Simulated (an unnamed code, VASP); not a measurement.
**SnO: VASP beside the unnamed code**

File INCAR:

```
PREC = Accurate
ENCUT = 520
EDIFF = 1E-8
ISMEAR = -1
SIGMA = 0.02
LREAL = F
LASPH = T
NELM = 120
ALGO = Normal
ISIF = 2
LWAVE = F
LCHARG = F
GGA = PE
LEFG = T
NBANDS = 28
GGA_COMPAT = F
```

File KPOINTS:

```
Automatic mesh
0
Gamma
  5 5 4
```

POSCAR

```
SnO
1.0
    3.7986000000      0.0000000000      0.0000000000
    0.0000000000      3.7986000000      0.0000000000
    0.0000000000      0.0000000000      4.8408000000
Sn O
2 2
Direct
    0.5000000000      0.0000000000      0.2420408500
    0.0000000000      0.5000000000      0.7579591500
    0.0000000000      0.0000000000      0.0000000000
    0.5000000000      0.5000000000      0.0000000000
```

Input for the unnamed code:

```yaml
crystal:
  lattice:
    - [3.7986, 0.0, 0.0]
    - [0.0, 3.7986, 0.0]
    - [0.0, 0.0, 4.8408]
  atoms:
    - { symbol: Sn, position: [0.5, 0.0, 0.24204085] }
    - { symbol: Sn, position: [0.0, 0.5, 0.75795915] }
    - { symbol: O, position: [0.0, 0.0, 0.0] }
    - { symbol: O, position: [0.5, 0.5, 0.0] }
kpoints:
  mp_grid: { grid: [5, 5, 4] }
scf:
  occupations: { method: fermi_dirac, width: 0.02 }
  mixing: { preconditioner: none }
  n_extra_bands: 1
  eigensolver: { kind: davidson }
hamiltonian:
  xc: pbe
  pseudopotentials: { kind: paw }
output:
  forces: true
  stress: true
  populations: true
  efg:
    quadrupole_moments_barn: { Sn: -0.132, O: -0.02558 }
    contact_densities: true
basis:
  precision: f64
```

Alike in both runs: task electric field gradients; functional PBE; k mesh 5 × 5 × 4; occupations fermi-dirac, width 0.02 eV; no spin polarisation.

|  | VASP | unnamed code |
| --- | --- | --- |
| version | VASP 6.6.1 | unnamed code |
| potentials or method | VASP PAW PBE potentials, release 64 (Sn_d, O) | plane-wave PAW, scalar-relativistic |
| plane-wave cutoff (eV) | 520 | 420 |
| valence electrons in the cell | 40 | 40 |

The unnamed code gave:

| Property | Result |
| --- | --- |
| pressure (GPa) | 3.3 |
| traceless stress, the component that is largest in VASP (GPa) | -1.32 |
| rms of the force components (eV/Å) | 0.003 |
| size of Vzz on the site where it differs most (V/Å²) | 178.3 |

Q: What did VASP give for the same quantities?

A: Pressure (GPa): 3.5; traceless stress, the component that is largest in VASP (GPa): -1.28; rms of the force components (eV/Å): 0.036; size of Vzz on the site where it differs most (V/Å²): 168.7.

Atom by atom the forces differ by 0.034 eV/Å (rms over components).

Cost of the runs:

- unnamed code: 4.3 s of wall time on 1 thread of an Arm Neoverse V1, started by `dft run input.yaml --threads 1 --pin off --max-ram 3072MiB --backend cpu --events-out ev --progress --plain --runs-dir out`.

Each run was timed once on a host shared with other jobs, which can slow it. A time includes anything else that the run computed. The unnamed code was a development build.
